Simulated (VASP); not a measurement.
A run of VASP 6.6.1 is set up as follows.

The input INCAR:

```
PREC = Accurate
ENCUT = 400
EDIFF = 1E-6
ISMEAR = 0
SIGMA = 0.04
LREAL = F
LASPH = T
NELM = 120
ALGO = Normal
ISIF = 2
LWAVE = F
LCHARG = F
LDIPOL = T
IDIPOL = 3
DIPOL = 0.5 0.5 0.402
GGA = PE
IVDW = 12
NBANDS = 19
GGA_COMPAT = F
NELMDL = -8
```

File KPOINTS:

```
regular mesh
0
Gamma
  12 12 1
```

POSCAR

```
ZrS2
1.0
    3.6096708189      0.0000000000      0.0000000000
   -1.8048354095      3.1260666285      0.0000000000
    0.0000000000      0.0000000000     22.5000000000
S Zr
2 1
Direct
    0.3333333333      0.6666666667      0.3360724204
    0.6666666667      0.3333333333      0.4673789331
    0.0000000000      0.0000000000      0.4016748425
```

Potentials or basis: VASP PAW PBE potentials, release 64 (S, Zr_sv).

The run is started by

```bash
$ cat potpaw_PBE.64/S/POTCAR potpaw_PBE.64/Zr_sv/POTCAR > POTCAR
$ mpirun -np 1 vasp_std > vasp.out
```

(1) What does it give for the dispersion energy per atom?

(2) What does it give for the band gap on the k mesh?

(3) Estimate the largest force.

## Answers

(1) -0.251 eV.

(2) 0.97 eV (least direct gap 1.67 eV).

(3) 0.019 eV/Å.

Time and hardware: the PBE+D3(BJ) single point behind this (3 atoms in its input) took 60 s (wall time) on one MPI rank of Intel Xeon Platinum 8488C (Sapphire Rapids). The host was shared, so the time is rough.
